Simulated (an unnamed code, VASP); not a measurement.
## Two plane-wave programs on WS2

```xyz
12
Lattice="3.1926 0.0000 0.0419 0.0000 11.9139 0.0000 -0.0747 0.0000 5.6827" Properties=species:S:1:pos:R:3 pbc="T T T"
W     3.1403    6.3095    3.9923
W    -0.0224    0.3525    1.7324
W     1.5292    0.4734    5.1510
W     1.5886    6.4304    0.5736
S     3.1188    8.0832    5.6252
S    -0.0009    2.1263    0.0994
S     1.5576    1.7496    2.9919
S     1.5602    7.7065    2.7327
S     1.5823   10.6121    1.1104
S     1.5356    4.6551    4.6142
S     3.1686    5.0351    1.8411
S    -0.0507   10.9920    3.8836
```

Alike in both runs: functional PBE; dispersion D3(BJ); k mesh 12 × 4 × 6; occupations gaussian, width 0.1 eV; no spin polarisation.

The unnamed code relaxed the structure, and its values are those at the end. VASP's run is a single point on that final structure, the one shown.

|  | VASP | unnamed code |
| --- | --- | --- |
| version | VASP 6.6.1 | unnamed code |
| potentials or method | VASP PAW PBE potentials, release 64 (W_sv, S) | scalar-relativistic, plane waves, PAW |
| plane-wave cutoff (eV) | 520 | 420 |
| valence electrons in the cell | 104 | 104 |

```tsv
	VASP	unnamed code	unnamed code less VASP
gap on the k mesh at the Fermi level (eV)	none	none	-
pressure (GPa)	0.0	0.0	0.00
rms of the force components (eV/Å)	0.006	0.001	-0.0052
```

A gap of «none» marks a metal or a gap that the smearing closes.

Spin-orbit coupling is off throughout.

Run times:

- unnamed code: 150 s of wall time on 8 threads of an Arm Neoverse V1, started by `dft run input.yaml --threads 8 --pin off --max-ram 22528MiB --backend cpu --events-out ev --progress --plain --runs-dir out`.

Each run was timed once on a shared host, so it is rough. The unnamed code's time covers its whole relaxation, of 6 steps. The unnamed code was a development build. These times show the scale of the cost.
